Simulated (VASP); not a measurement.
Crystal: RbMgH2.

```
Rb Mg H
1.0
     4.60679    0.00000    0.00000
    -2.30340    3.98960    0.00000
     0.00000    0.00000    8.23937
Rb Mg H
2 2 4
Direct
  0.00000 0.00000 0.00000
  0.00000 0.00000 0.50000
  0.66667 0.33333 0.25000
  0.33333 0.66667 0.75000
  0.00000 0.00000 0.25000
  0.00000 0.00000 0.75000
  0.33333 0.66667 0.25000
  0.66667 0.33333 0.75000
```

The cell was generated, and may not be a known phase.

| Property | Result |
| --- | --- |
| Program | VASP 6.6.1 |
| Task | relaxation of cell and atoms |
| Functional | PBE |
| Potentials or basis | VASP PAW PBE potentials, release 64 (Rb_sv, Mg_sv, H) |
| Cutoff | 840 eV |
| k mesh | 6 × 6 × 2 |
| Occupations | gaussian, width 0.1 eV |
| Spin | no spin polarisation |

At the start: pressure 5.6 GPa; volume 18.93 Å³/atom.

Question: How do energy, volume and symmetry change on relaxing?

Answer: Over 11 steps the energy falls by 371.1 meV/atom and the volume is 19.44 Å³/atom (+2.7 %); space group P6_3/mmc (No. 194, to 0.1 Å) before and after.

The path:
| step | energy change (eV) | largest force (eV/Å) | pressure (GPa) | volume (Å³) |
| --- | --- | --- | --- | --- |
| 1 | 0.0000 | 0.0000 | 5.61 | 151.43 |
| 2 | -1.4581 | 0.0000 | 1.66 | 165.80 |
| 3 | -2.2755 | 0.0000 | -1.75 | 186.71 |
| 4 | -2.3325 | 0.0000 | -2.34 | 192.57 |
| 5 | -2.3393 | 0.0000 | -2.57 | 195.09 |
| 6 | -2.6475 | 0.0000 | -2.23 | 182.97 |
| 7 | -2.8884 | 0.0000 | -1.50 | 168.95 |
| 8 | -2.7858 | 0.0000 | 2.27 | 141.67 |
| 9 | -2.9610 | 0.0000 | -0.60 | 159.18 |
| 10 | -2.9637 | 0.0000 | -0.35 | 157.13 |
| 11 | -2.9686 | 0.0000 | -0.08 | 155.49 |

Final structure:
```cif
data_structure
_symmetry_space_group_name_H-M 'P 1'
_symmetry_Int_Tables_number 1
_cell_length_a 3.9707
_cell_length_b 3.9707
_cell_length_c 11.3877
_cell_angle_alpha 90.000
_cell_angle_beta 90.000
_cell_angle_gamma 120.000
_cell_volume 155.49
loop_
_atom_site_label
_atom_site_type_symbol
_atom_site_fract_x
_atom_site_fract_y
_atom_site_fract_z
_atom_site_occupancy
Rb1 Rb 0.00000 0.00000 0.00000 1
Rb2 Rb 0.00000 0.00000 0.50000 1
Mg1 Mg 0.66667 0.33333 0.25000 1
Mg2 Mg 0.33333 0.66667 0.75000 1
H1 H 0.00000 0.00000 0.25000 1
H2 H 0.00000 0.00000 0.75000 1
H3 H 0.33333 0.66667 0.25000 1
H4 H 0.66667 0.33333 0.75000 1
```

Caveat: the k points lie up to 0.30 Å⁻¹ apart in the final cell, too coarse for converged energies and pressures of a metal; a cell axis changed by over 15 % at a fixed basis, so the end point is rough.

Time and hardware: the PBE cell relaxation behind this (8 atoms in its input) needed 18 min (wall time) on one MPI rank of Intel Xeon Platinum 8488C (Sapphire Rapids). The command was `mpirun -np 1 vasp_std > vasp.out`. The host was shared, so the time is rough.
